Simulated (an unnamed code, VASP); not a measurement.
**One calculation of AlN, two programs**

```xyz
12
Lattice="3.1302 0.0000 0.0000 -1.5651 2.7109 0.0000 0.0000 0.0000 28.1394" Properties=species:S:1:pos:R:3 pbc="T T T"
N     0.0000    1.8072    7.5000
N     1.5651    0.9036   10.0090
N     0.0000    1.8072   12.5180
N     1.5651    0.9036   15.0270
N     0.0000    1.8072   17.5360
N     1.5651    0.9036   20.0449
Al    1.5651    0.9036    8.0944
Al    0.0000    1.8072   10.6034
Al    1.5651    0.9036   13.1124
Al    0.0000    1.8072   15.6214
Al    1.5651    0.9036   18.1304
Al    0.0000    1.8072   20.6394
```

Alike in both runs: task single point; functional PBE; k mesh 9 × 9 × 1; occupations fermi-dirac, width 0.3 eV; no spin polarisation.

```csv
,VASP,unnamed code
version,VASP 6.6.1,unnamed code
potentials or method,"VASP PAW PBE potentials, release 64 (N, Al)","scalar-relativistic, plane waves, PAW"
plane-wave cutoff (eV),520,420
valence electrons in the cell,48,48
```

|  | VASP | unnamed code | unnamed code less VASP |
| --- | --- | --- | --- |
| gap on the k mesh at the Fermi level (eV) | none | none | - |
| rms of the force components (eV/Å) | 0.560 | 0.560 | +0.0002 |

A gap of «none» marks a metal or a gap that the smearing closes.

Time and hardware:

- unnamed code: 4.8 s of wall time on 1 thread of a virtual AMD Turin (Zen 5), started by `dft run input.yaml --threads 1 --pin off --max-ram 2560MiB --backend cpu --events-out ev --progress --plain --runs-dir out`.

Each time is that of a single run on a shared host, so it is rough. A run may also have computed things that aren't shown. The unnamed code was a development build.
